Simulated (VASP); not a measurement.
Set up this calculation in VASP 6.6.1, as the native input.

```
Task                   : single point
Functional             : r2SCAN
Potentials or basis    : VASP PAW PBE potentials, release 64 (Ir)
Cutoff                 : 550 eV
k mesh                 : 10 × 10 × 10
Occupations            : fermi-dirac, width 0.05 eV
Spin                   : no spin polarisation
Dipole correction      : no
Further INCAR settings : ALGO = Normal; EDIFF = 1e-06; NBANDS = 10
```

Ir:

```xyz
1
Lattice="2.7185 0.0000 0.0000 1.3592 2.3543 0.0000 1.3592 0.7848 2.2196" Properties=species:S:1:pos:R:3 pbc="T T T"
Ir    0.0000    0.0000    0.0000
```

One way to write it, as run:

POSCAR

```
Ir
1.0
    2.7184884093      0.0000000000      0.0000000000
    1.3592442047      2.3542800224      0.0000000000
    1.3592442047      0.7847600075      2.2196364915
Ir
1
Direct
    0.0000000000      0.0000000000      0.0000000000
```

INCAR.step1

```
SYSTEM = Ir
PREC = Accurate
ENCUT = 550
ISMEAR = -1
SIGMA = 0.05
LREAL = .FALSE.
LASPH = .TRUE.
NELM = 120
NBANDS = 10
GGA = PE
ALGO = Normal
EDIFF = 1E-5
LWAVE = .TRUE.
LCHARG = .FALSE.
GGA_COMPAT = .FALSE.
```

INCAR.step2

```
SYSTEM = Ir
PREC = Accurate
ENCUT = 550
EDIFF = 1E-6
ISMEAR = -1
SIGMA = 0.05
LREAL = .FALSE.
LASPH = .TRUE.
NELM = 120
ALGO = Normal
ISIF = 2
LWAVE = .FALSE.
LCHARG = .FALSE.
METAGGA = R2SCAN
LMIXTAU = .TRUE.
NBANDS = 10
ISTART = 1
GGA_COMPAT = .FALSE.
```

KPOINTS

```
regular mesh
0
G
  10 10 10
  0 0 0
```

Potentials or basis: VASP PAW PBE potentials, release 64 (Ir).

Launch:

```console
$ cat potpaw_PBE.64/Ir/POTCAR > POTCAR
$ cp INCAR.step1 INCAR
$ mpirun -np 1 vasp_std > vasp.out
$ cp INCAR.step2 INCAR
$ mpirun -np 1 vasp_std > vasp.out
```

It gave:

| Property | Result |
| --- | --- |
| Pressure | 2.5 GPa |
| Band gap on the k mesh | zero (an odd number of electrons rules out a gap without spin polarisation) |

Caveat: the PAW data sets were made with another functional, which shifts forces and pressure a little; spin-orbit coupling is left out, which moves the levels of the heavy elements.

Wall time 46 s on 1 thread of Intel Xeon 8481C, with other jobs on the host, peak memory 0.15 GiB.
